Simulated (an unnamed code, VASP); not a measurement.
LiCl in VASP and in the unnamed code

Contents of POSCAR:

```
LiCl
1.0
    0.0000000000      2.7330437090      2.7330437090
    2.7330437090      0.0000000000      2.7330437090
    2.7330437090      2.7330437090      0.0000000000
Li Cl
1 1
Direct
    0.0000000000      0.0000000000      0.0000000000
    0.2500000000      0.2500000000      0.2500000000
```

INCAR.step1

```
SYSTEM = LiCl
  PREC = Accurate
  ENCUT = 520
  EDIFF = 1E-5
  ISMEAR = 0
  SIGMA = 0.01
  LREAL = .False.
  LASPH = .True.
  NELM = 100
  ALGO = Normal
  ISIF = 2
  LWAVE = .True.
  NBANDS = 12
  GGA = PE
```

INCAR.step2

```
SYSTEM = LiCl
  PREC = Accurate
  ENCUT = 520
  EDIFF = 1E-6
  ISMEAR = 0
  SIGMA = 0.01
  LREAL = .False.
  LASPH = .True.
  NELM = 100
  ALGO = Normal
  ISIF = 2
  LWAVE = .False.
  LCHARG = .True.
  GGA = PE
  LHFCALC = .True.
  AEXX = 0.25
  PRECFOCK = Normal
  LELF = .True.
  LVHAR = .True.
  NBANDS = 12
  ISTART = 1
```

The input KPOINTS:

```
Automatic mesh
0
Gamma
  6 6 6
  0 0 0
```

Input for the unnamed code:

```yaml
crystal:
  lattice:
    - [0.0, 2.733043709, 2.733043709]
    - [2.733043709, 0.0, 2.733043709]
    - [2.733043709, 2.733043709, 0.0]
  atoms:
    - { symbol: Li, position: [0.0, 0.0, 0.0] }
    - { symbol: Cl, position: [0.25, 0.25, 0.25] }
kpoints:
  mp_grid: { grid: [6, 6, 6] }
  band_path:
    path:
      - [0.0, 0.0, 0.0]
      - [-0.5, -0.5, 0.0]
      - [-0.375, -0.375, 0.25]
      - [-0.375, 0.0, 0.375]
      - [0.0, 0.0, 0.5]
      - [-0.5, -0.25, 0.25]
    npoints: 1
hamiltonian:
  xc: pbe0
scf:
  occupations: { method: fixed }
  n_extra_bands: 4
output:
  forces: true
  stress: true
  eigenvalues: true
  write_density: true
  write_potential: true
  elf: true
  volumetric_format: npy
```

Alike in both runs: task single point; functional PBE0; k mesh 6 × 6 × 6; no spin polarisation.

```csv
,VASP,unnamed code
version,VASP 6.6.1,unnamed code
potentials or method,"VASP PAW PBE potentials, release 64 (Li_sv, Cl)","plane waves, PAW"
plane-wave cutoff (eV),520,420
occupations,"gaussian, width 0.01 eV",fixed
valence electrons in the cell,10,10
```

The unnamed code gave:

```
gap on the k mesh at the Fermi level (eV) : 8.11
```

Problem. Estimate VASP's values.

Solution. gap on the k mesh at the Fermi level (eV): 8.12.

The unnamed code's warnings: stress exchange threshold loose, stress scf threshold loose.

Noted on VASP's run: the cutoff is under 1.25 times that of the potentials, so the pressure is a little rough.

How long it took:

|  | VASP | unnamed code |
| --- | --- | --- |
| wall time | not given | 30 s |
| run on | 1 core | 2 threads |
| processor | virtual AMD Turin | not recorded |
| launch command | `mpirun -np 1 vasp_std > vasp.out` | `dft run input.yaml --threads 2 --pin off --max-ram 2211MiB --backend cpu --events-out ev --progress --plain --runs-dir out` |

Each run was timed once on a shared host, so it is rough. A time includes anything else that the run computed. The unnamed code was a development build. These times show the scale of the cost.
